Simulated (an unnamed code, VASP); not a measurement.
Pt: VASP beside the unnamed code

```
Pt
1.0
     2.04461    2.04461    0.00000
    -2.04461    2.04461    0.00000
     0.00000    0.00000    4.08921
Pt
2
Cartesian
  0.0000 0.0000 0.0000
  0.0000 2.0446 2.0446
```

Change from the starting cell: equal strain along all axes, cell held, atoms relaxed: +3.0 %.

Alike in both runs: task single point; functional PBE; k mesh 18 × 18 × 14; occupations gaussian, width 0.1 eV; no spin polarisation.

|  | VASP | unnamed code |
| --- | --- | --- |
| version | VASP 6.6.1 | unnamed code |
| potentials or method | VASP PAW PBE potentials, release 64 (Pt) | scalar-relativistic, plane waves, PAW |
| plane-wave cutoff (eV) | 520 | 420 |
| valence electrons in the cell | 20 | 36 |

```csv
,VASP,unnamed code,unnamed code less VASP
gap on the k mesh at the Fermi level (eV),none,none,-
pressure (GPa),-17.6,-17.2,+0.33
```

A gap of «none» marks a metal or a gap that the smearing closes. VASP's potentials hold 20 valence electrons a cell and the unnamed code's 36, so a difference there can come from the potentials and not from the codes.

Spin-orbit coupling is off throughout.

Time and hardware:

- unnamed code: 12 s of wall time on 1 thread of an Arm Neoverse V2, started by `dft run input.yaml --threads 1 --pin off --max-ram 2560MiB --backend cpu --events-out ev --progress --plain --runs-dir out`.

Each time is that of a single run on a shared host, so it is rough. A time includes anything else that the run computed. The unnamed code was a development build.
